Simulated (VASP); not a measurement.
The system is Be.

```xyz
8
Lattice="0.0058 0.0704 3.6064 4.4825 -0.1167 0.0074 -2.3423 4.2122 0.0739" Properties=species:S:1:pos:R:3 pbc="T T T"
Be    0.0136    1.4028    0.8666
Be   -1.1597    3.6014    0.8811
Be    2.2264    1.4337    0.8293
Be    0.9749    3.2743    0.9708
Be    1.1090    0.8297    2.8228
Be    0.0020    2.8950    2.7316
Be    3.3398    0.5926    2.8304
Be    2.0781    2.6345    2.8185
```

| Property | Result |
| --- | --- |
| Program | VASP 6.6.1 |
| Task | relaxation of cell and atoms |
| Functional | PBE |
| Potentials or basis | VASP PAW PBE potentials, release 64 (Be) |
| Cutoff | 600 eV |
| k mesh | 6 × 6 × 6 |
| Occupations | gaussian, width 0.1 eV |
| Spin | no spin polarisation |

At the start: pressure -1.9 GPa; volume 8.39 Å³/atom.

Problem. How do energy, volume and symmetry change on relaxing?

Solution. Over 11 steps the energy falls by 136.7 meV/atom and the volume is 7.91 Å³/atom (-5.6 %); space group P1 (No. 1, to 0.1 Å) before, P6_3/mmc (No. 194, to 0.1 Å).

Step by step:
| step | energy change (eV) | largest force (eV/Å) | pressure (GPa) | volume (Å³) |
| --- | --- | --- | --- | --- |
| 1 | 0.0000 | 2.1136 | -1.94 | 67.08 |
| 2 | -0.8253 | 0.8667 | -3.81 | 66.05 |
| 3 | -0.9888 | 0.5994 | -3.34 | 65.34 |
| 4 | -0.9899 | 0.5912 | -3.24 | 65.28 |
| 5 | -1.0633 | 0.2964 | -0.13 | 63.43 |
| 6 | -1.0699 | 0.2630 | 1.25 | 62.71 |
| 7 | -1.0865 | 0.1387 | 0.36 | 63.13 |
| 8 | -1.0905 | 0.0973 | -0.29 | 63.46 |
| 9 | -1.0933 | 0.0406 | -0.07 | 63.35 |
| 10 | -1.0934 | 0.0318 | 0.00 | 63.32 |
| 11 | -1.0936 | 0.0092 | 0.01 | 63.31 |

Final structure:
```
Be
1.0
    -0.00022    0.00070    3.56471
     4.52896   -0.00025    0.00013
    -2.26347    3.92132   -0.00122
Be
8
Direct
  0.24996 0.16650 0.33313
  0.25008 0.16674 0.83345
  0.25002 0.66675 0.33342
  0.25009 0.66641 0.83302
  0.75001 0.33357 0.16698
  0.74988 0.33330 0.66665
  0.74992 0.83326 0.16654
  0.75005 0.83348 0.66681
```

Time and hardware: the PBE cell relaxation behind this (8 atoms in its input) took 15 min on one MPI rank of Intel Xeon Platinum 8375C (Ice Lake). The command was `mpirun -np 1 vasp_std > vasp.out`. The host was shared with other jobs.
